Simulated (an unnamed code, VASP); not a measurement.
One calculation of In, two programs

```
CELL_PARAMETERS angstrom
1.63624 0.94469 8.20746
-1.63624 0.94469 8.20746
0.00000 -1.88937 8.20746
ATOMIC_POSITIONS crystal
In 0.00000 0.00000 0.00000
In 0.77801 0.77801 0.77801
In 0.22199 0.22199 0.22199
```

Change from the starting cell: equal xx and yy strain of -2 %.

Alike in both runs: task single point; functional PBEsol; k mesh 14 × 14 × 14; occupations fermi-dirac, width 0.05 eV; no spin polarisation.

|  | VASP | unnamed code |
| --- | --- | --- |
| version | VASP 6.6.1 | unnamed code |
| potentials or method | VASP PAW PBE potentials, release 64 (In_d), cutoff 500 eV | all-electron LAPW, scalar-relativistic |

|  | VASP | unnamed code | unnamed code less VASP |
| --- | --- | --- | --- |
| pressure (GPa) | 0.4 | 0.5 | +0.04 |
| traceless stress, the component that is largest in VASP (GPa) | 0.17 | 0.17 | 0.000 |
| rms of the force components (eV/Å) | 0.011 | 0.011 | -0.0002 |

VASP's potentials were made for PBE, not for PBEsol. Atom by atom the forces differ by 0.000 eV/Å (rms over components). The unnamed code ran all-electron here, and VASP with PAW potentials.

Cost of the runs:

|  | VASP | unnamed code |
| --- | --- | --- |
| wall time | not given | 143 s |
| run on | 8 cores (one MPI rank each) | 1 thread |
| processor | Intel Xeon Platinum 8259CL (Skylake/Cascade Lake) | Arm Neoverse V2 |
| launch command | `mpirun -np 8 vasp_std > vasp.out` | `dft run input.yaml --threads 1 --pin off --max-ram 6144MiB --backend cpu --events-out ev --progress --plain --runs-dir out` |

Each time is that of a single run on a host shared with other jobs, which can slow it. A time includes anything else that the run computed. The unnamed code was a development build.
